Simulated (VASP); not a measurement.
# Al (P6/mmm) in VASP: further runs

Runs on Al. Level: LDA. Tasks: single point.

Program: VASP 6.6.1. These are calculated values, not measurements. Logs are shortened: lines on timing, memory, paths and dates and some standing lists are left out, and cuts for length are marked.

## (1) The cell of the first run

It takes space group P6/mmm (No. 191, hexagonal). Conventional cell: a = 4.519 Å, b = 4.519 Å, c = 2.796 Å, α = 90.00°, β = 90.00°, γ = 120.00°. Within 3.7 Å of Al (site symmetry 6/mmm) lie 14 Al at 2.80 to 2.96 Å. Al (site symmetry -6m2) has 11 Al at 2.61 to 2.96 Å within 3.4 Å.

## (2) Single point, LDA

Contents of INCAR:

```
  PREC = Accurate
  ENCUT = 520
  EDIFF = 1E-7
  ISMEAR = -1
  SIGMA = 0.1
  LREAL = False
  LASPH = True
  NELM = 80
  ALGO = Normal
  ISIF = 2
  LWAVE = False
  LCHARG = True
  LELF = True
  LVHAR = True
  NBANDS = 12
```

Contents of KPOINTS:

```
regular mesh
0
Gamma
  8 8 11
```

Contents of POSCAR:

```
Al
1.0
    4.5188008142      0.0000000000      0.0000000000
   -2.2594004071      3.9133962997      0.0000000000
    0.0000000000      0.0000000000      2.7958519765
Al
3
Direct
    1.0000000000      1.0000000000      0.0000000000
    0.3333333333      0.6666666667      0.5000000000
    0.6666666667      0.3333333333      0.5000000000
```

Potentials or basis: VASP PAW LDA potentials, release 64 (Al).

Command:

```console
cat potpaw_LDA.64/Al/POTCAR > POTCAR
mpirun -np 1 vasp_std > vasp.out
```

OUTCAR:

```text
PREC = Accurate
   ENCUT = 520
   EDIFF = 1E-7
   ISMEAR = -1
   LREAL = False
   LASPH = True
   NELM = 80
   ISIF = 2

 ion  position               nearest neighbor table
   1  0.000  0.000  0.000-   2 2.96   3 2.96   2 2.96   3 2.96   2 2.96   2 2.96   3 2.96   3 2.96
                             3 2.96   3 2.96   2 2.96   2 2.96
   2  0.333  0.667  0.500-   3 2.61   3 2.61   3 2.61   1 2.96   1 2.96   1 2.96   1 2.96   1 2.96
                             1 2.96
   3  0.667  0.333  0.500-   2 2.61   2 2.61   2 2.61   1 2.96   1 2.96   1 2.96   1 2.96   1 2.96
                             1 2.96

  LATTYP: Found a hexagonal cell.
 ALAT       =     4.5188008142
 C/A-ratio  =     0.6187154715

  Lattice vectors:

 A1 = (   4.5188008142,   0.0000000000,   0.0000000000)
 A2 = (  -2.2594004071,   3.9133962997,   0.0000000000)
 A3 = (   0.0000000000,   0.0000000000,   2.7958519765)

Analysis of symmetry for initial positions (statically):
=====================================================================
 Subroutine PRICEL returns:
 Original cell was already a primitive cell.

 Routine SETGRP: Setting up the symmetry group for a
 hexagonal supercell.

 Subroutine GETGRP returns: Found 24 space group operations
 (whereof 24 operations were pure point group operations)
 out of a pool of 24 trial point group operations.

The static configuration has the point symmetry D_6h.

Analysis of symmetry for dynamics (positions and initial velocities):
=====================================================================
 Subroutine PRICEL returns:
 Original cell was already a primitive cell.

 Routine SETGRP: Setting up the symmetry group for a
 hexagonal supercell.

 Subroutine GETGRP returns: Found 24 space group operations
 (whereof 24 operations were pure point group operations)
 out of a pool of 24 trial point group operations.

The dynamic configuration has the point symmetry D_6h.

 Subroutine INISYM returns: Found 24 space group operations
 (whereof 24 operations are pure point group operations),
 and found     1 'primitive' translations

----------------------------------------------------------------------------------------

                                     Primitive cell

  volume of cell :      49.4415

  direct lattice vectors                    reciprocal lattice vectors
     4.518800814  0.000000000  0.000000000     0.221297650  0.127766258  0.000000000
    -2.259400407  3.913396300  0.000000000     0.000000000  0.255532515  0.000000000
     0.000000000  0.000000000  2.795851976     0.000000000  0.000000000  0.357672727

[... 91 lines left out ...]
   ISIF   =      2    stress and relaxation
   ISYM   =      2    0-nonsym 1-usesym 2-fastsym
   POTIM  = 0.5000    time-step for ionic-motion
   TEBEG  =    0.0;   TEEND  =   0.0 temperature during run
   PSTRESS=    0.0 pullay stress
   NELECT =       9.0000    total number of electrons
   NUPDOWN=      -1.0000    fix difference up-down
   EMIN   =  10.00;   EMAX   =-10.00  energy-range for DOS
   EFERMI =   0.00;   METHOD = LEGACY
   ISMEAR =    -1;   SIGMA  =   0.10  broadening in eV -4-tet -1-fermi 0-gaus
   EFERMI_NEDOS =   21; number of points for ismear=-14 and -15
   IALGO  =     38    algorithm
   IMIX   =      4    mixing-type and parameters
     AMIX     =   0.40;   BMIX     =  1.00
     AMIX_MAG =   1.60;   BMIX_MAG =  1.00
  volume/ion in A,a.u.               =      16.48       111.22
  Fermi-wavevector in a.u.,A,eV,Ry     =   0.927809  1.753305 11.712298  0.860830
  Thomas-Fermi vector in A             =   2.053918
   LORBIT       =      0    0 simple, 1 ext, 2 COOP (PROOUT), +10 PAW based schemes
   GGA     = CA    functional components
   LHFCALC =     F    Hartree Fock is set to
   AEXX    =    0.0000 exact exchange contribution
   IVDW    =     0    specifies the selected vdW correction
   LEPSILON=     F    determine dielectric tensor
   LRPA    =     F    only Hartree local field effects (RPA)
 non-spin polarized calculation
  energy-cutoff  :      520.00
  volume of cell :       49.44
 maximum number of plane-waves:      1354
 NGX is ok and might be reduce to    36
   NGX = 17   NGY = 17   NGZ = 11

 number of electron       9.0000000 magnetization

 Free energy of the ion-electron system (eV)
  ---------------------------------------------------
  ext. energy  EPLUGINS =         0.00000000
  ---------------------------------------------------
  free energy    TOTEN  =       -12.22148244 eV

  energy without entropy =      -12.17277444  energy(sigma->0) =      -12.19712844

 E-fermi :   7.8090     XC(G=0): -10.3439

 val. band max:        7.8078908188   @ k =   0.2500   0.1250   0.4545
 cond. band min:       7.8155374347   @ k =   0.2500   0.2500   0.0909
 fundamental gap:      0.0076466159
 Fermi energy:         7.8089515943

 k-point     1 :       0.0000    0.0000    0.0000
  band No.  band energies     occupation
      1      -3.3117      2.00000
      2       5.7105      2.00000
      3       5.7105      2.00000
      4       5.8045      2.00000
      5       5.8045      2.00000
      6       6.5980      1.99999
      7       6.7124      1.99997
      8      14.1572      0.00000
      9      15.1342      0.00000
     10      21.4552      0.00000
     11      21.7409      0.00000
     12      21.7409      0.00000
[... 331 lines left out ...]
 k-point    24 :       0.3750    0.0000    0.1818
  band No.  band energies     occupation
      1      -1.3463      2.00000
      2       1.0112      2.00000
      3       4.2398      2.00000
      4       4.7393      2.00000
      5      10.0669      0.00000
      6      10.9074      0.00000
      7      11.3257      0.00000
      8      12.4220      0.00000
      9      14.5866      0.00000
     10      14.9279      0.00000
     11      15.4107      0.00000
     12      16.1042      0.00000

 [... further k-points ...]
[... 5 lines left out ...]
  --------------------------------------------------------------------------------------
  -------------------------------------------------------------------------------------
  Total        0.0209236      0.0209236      0.0150438      0.0000000      0.0000000     -0.0000000
  in kB        0.6780418      0.6780418      0.4875040      0.0000000      0.0000000     -0.0000000
  external PRESSURE =       0.6145292 kB  Pullay stress =       0.0000000 kB

 VOLUME and BASIS-vectors are now :
 -----------------------------------------------------------------------------
  energy-cutoff  :      520.00
  volume of cell :       49.44
      direct lattice vectors                 reciprocal lattice vectors
     4.518800814  0.000000000  0.000000000     0.221297650  0.127766258  0.000000000
    -2.259400407  3.913396300  0.000000000     0.000000000  0.255532515  0.000000000
     0.000000000  0.000000000  2.795851976     0.000000000  0.000000000  0.357672727

 POSITION                                       TOTAL-FORCE (eV/Angst)
 -----------------------------------------------------------------------------------
      0.00000      0.00000      0.00000         0.000000      0.000000      0.000000
     -0.00000      2.60893      1.39793        -0.000000      0.000000      0.000000
      2.25940      1.30447      1.39793         0.000000     -0.000000      0.000000
 -----------------------------------------------------------------------------------
    total drift:                               -0.000000     -0.000000     -0.000000

  FREE ENERGIE OF THE ION-ELECTRON SYSTEM (eV)
  ---------------------------------------------------
  free  energy   TOTEN  =       -12.2214824399 eV

  energy  without entropy=      -12.1727744385  energy(sigma->0) =      -12.19712844
```

Wall time 18 s (1 thread of AMD EPYC 9R14 (Zen 4), shared host); peak memory 0.13 GiB.

Results:

```
Free energy : -12.2215 eV
Pressure    : 0.1 GPa
```

Levels at points of the mesh, in eV from the Fermi level:
| k point | band 1 | band 2 | band 3 | band 4 | band 5 | band 6 | band 7 | band 8 | band 9 |
| --- | --- | --- | --- | --- | --- | --- | --- | --- | --- |
| (0.00, 0.00, 0.00) | -11.12 | -2.10 | -2.10 | -2.00 | -2.00 | -1.21 | -1.10 | 6.35 | 7.33 |
| (0.50, 0.00, 0.00) | -8.75 | -8.71 | -4.28 | -3.82 | 4.49 | 4.77 | 5.03 | 5.15 | 8.36 |

## (3) Single point, LDA (volume scaled by 0.92)

Contents of INCAR:

```
PREC = Accurate ; ENCUT = 520
EDIFF = 1E-7 ; ISMEAR = -1
SIGMA = 0.1 ; LREAL = False
LASPH = True ; NELM = 80
ALGO = Normal ; ISIF = 2
LWAVE = False ; LCHARG = False
NBANDS = 12
```

Contents of KPOINTS:

```
regular mesh
0
Gamma
  9 9 13
```

Contents of POSCAR:

```
Al
1.0
    4.3949351798      0.0000000000      0.0000000000
   -2.1974675899      3.8061255137      0.0000000000
    0.0000000000      0.0000000000      2.7192143921
Al
3
Direct
    1.0000000000      1.0000000000      0.0000000000
    0.3333333333      0.6666666667      0.5000000000
    0.6666666667      0.3333333333      0.5000000000
```

Potentials or basis: VASP PAW LDA potentials, release 64 (Al).

Command:

```console
cat potpaw_LDA.64/Al/POTCAR > POTCAR
mpirun -np 1 vasp_std > vasp.out
```

Wall time 21 s (1 thread of AMD EPYC 9R14 (Zen 4), shared host); peak memory 0.13 GiB.

The run converged. Its results:

- Free energy: -12.1376 eV
- Pressure: 7.3 GPa

Stress tensor (GPa, compression positive):
```
8.61 0.00 0.00
0.00 8.61 0.00
0.00 0.00 4.76
```

Levels at points of the mesh, in eV from the Fermi level:
| k point | band 1 | band 2 | band 3 | band 4 | band 5 | band 6 | band 7 | band 8 | band 9 |
| --- | --- | --- | --- | --- | --- | --- | --- | --- | --- |
| (0.00, 0.00, 0.00) | -11.70 | -2.29 | -2.29 | -2.21 | -2.21 | -1.01 | -0.88 | 6.81 | 7.70 |

## (4) Single point, LDA

Contents of INCAR:

```
PREC = Accurate
ENCUT = 520
EDIFF = 1E-6
ISMEAR = -1
SIGMA = 0.1
LREAL = False
LASPH = True
NELM = 100
ALGO = Normal
ISIF = 2
LWAVE = False
LCHARG = False
NBANDS = 12
```

Contents of KPOINTS:

```
Automatic mesh
0
Gamma
  9 9 13
```

Contents of POSCAR:

```
Al
1.0
    4.5188008142      0.0000000000      0.0000000000
   -2.2594004071      3.9133962997      0.0000000000
    0.0000000000      0.0000000000      2.7958519765
Al
3
Direct
    1.0000000000      1.0000000000      0.0000000000
    0.3333333333      0.6666666667      0.5000000000
    0.6666666667      0.3333333333      0.5000000000
```

Command:

```console
cat potpaw_LDA.64/Al/POTCAR > POTCAR
mpirun -np 1 vasp_std > vasp.out
```

Run time: 21 s. Hardware: 1 thread of AMD EPYC 9R14 (Zen 4), shared host; peak memory 0.14 GiB.

Results (log left out):

```yaml
Free_energy: -12.2214 eV
Pressure: 0.0 GPa
```

Stress tensor (GPa, compression positive):
```
 0.95  0.00  0.00
 0.00  0.95  0.00
 0.00  0.00 -1.97
```

Levels at points of the mesh, in eV from the Fermi level:
```csv
k point,band 2,band 3,band 4,band 5,band 6,band 7
"(0.00, 0.00, 0.00)",-2.07,-2.07,-1.98,-1.98,-1.19,-1.07
```

## (5) Single point, LDA (volume scaled by 1.04)

Contents of INCAR:

```
  PREC = Accurate
  ENCUT = 520
  EDIFF = 1E-6
  ISMEAR = -1
  SIGMA = 0.1
  LREAL = False
  LASPH = True
  NELM = 80
  ALGO = Normal
  ISIF = 2
  LWAVE = False
  LCHARG = True
  LELF = True
  LVHAR = True
  NBANDS = 12
```

Contents of KPOINTS:

```
regular mesh
0
Gamma
  9 9 13
```

Contents of POSCAR:

```
Al
1.0
    4.5782655389      0.0000000000      0.0000000000
   -2.2891327694      3.9648942619      0.0000000000
    0.0000000000      0.0000000000      2.8326437217
Al
3
Direct
    1.0000000000      1.0000000000      0.0000000000
    0.3333333333      0.6666666667      0.5000000000
    0.6666666667      0.3333333333      0.5000000000
```

Command:

```console
cat potpaw_LDA.64/Al/POTCAR > POTCAR
mpirun -np 1 vasp_std > vasp.out
```

Run time: 22 s. Hardware: 1 thread of AMD EPYC 9R14 (Zen 4), shared host; peak memory 0.14 GiB.

Results (log left out):

- Free energy: -12.2043 eV
- Pressure: -2.7 GPa

Stress tensor (GPa, compression positive):
```
-1.83  0.00  0.00
 0.00 -1.83  0.00
 0.00  0.00 -4.30
```

Levels at points of the mesh, in eV from the Fermi level:
| k point | band 2 | band 3 | band 4 | band 5 | band 6 | band 7 |
| --- | --- | --- | --- | --- | --- | --- |
| (0.00, 0.00, 0.00) | -1.97 | -1.97 | -1.87 | -1.87 | -1.26 | -1.15 |

## (6) The runs side by side

```tsv
cell	k mesh	gap on the mesh (eV)	pressure (GPa)
a = 4.519, b = 4.519, c = 2.796 Å, angles 90.0, 90.0, 120.0°, 3 atoms	8 × 8 × 11	none	0.1
a = 4.395, b = 4.395, c = 2.719 Å, angles 90.0, 90.0, 120.0°, 3 atoms	9 × 9 × 13	none	7.3
a = 4.519, b = 4.519, c = 2.796 Å, angles 90.0, 90.0, 120.0°, 3 atoms	9 × 9 × 13	none	0.0
a = 4.578, b = 4.578, c = 2.833 Å, angles 90.0, 90.0, 120.0°, 3 atoms	9 × 9 × 13	none	-2.7
```

Alike in all rows: task single point; level LDA; potentials or basis VASP PAW LDA potentials, release 64 (Al); no spin polarisation; cutoff (eV) 520; smearing fermi-dirac 0.1 eV.

Total energies depend on the potentials used, so only differences within one code and one set of settings carry meaning.
